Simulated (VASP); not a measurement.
Runs of VASP 6.6.1 on Sr3Re. The structure is that of space group Pm-3m (No. 221), or close to it. The cells are those of the table. 

```csv
task,cell,k mesh,cutoff (eV),gap on the mesh (eV),pressure (GPa)
single point,"a = 5.062 Å, 4 atoms",10 × 10 × 10,520,none,0.1
single point,"a = 5.055 Å, 4 atoms",4 × 4 × 4,520,none,0.2
relaxation of cell and atoms,"relaxed from a = 5.055 Å, 4 atoms",10 × 10 × 10,600,none,0.0
single point,"a = 4.785 Å, 4 atoms",4 × 4 × 4,520,none,(a)
```

Alike in all rows: level PBE; potentials or basis VASP PAW PBE potentials, release 64 (Sr_sv, Re); no spin polarisation; smearing gaussian 0.1 eV.

**Question.** Estimate the missing entries.

**Answer.** (a) 6.7.

Caveats: spin-orbit coupling is left out, which moves the levels of the heavy elements; the cell stands under pressure (at least some runs).

A k mesh can miss the band edges, and the runs leave out spin-orbit coupling on Re, Sr.

A gap of «none» marks levels without a gap at the run's occupations.

Wall-clock times with 4 atoms in the input: PBE single point (3 runs), 17 s to 4.1 min each; PBE cell relaxation, 6.5 min. They ran on one MPI rank of Intel Xeon 6975P-C (Granite Rapids). Launch command: `mpirun -np 1 vasp_std > vasp.out`. This isn't a like-for-like benchmark. The hosts were shared, so the times are rough.
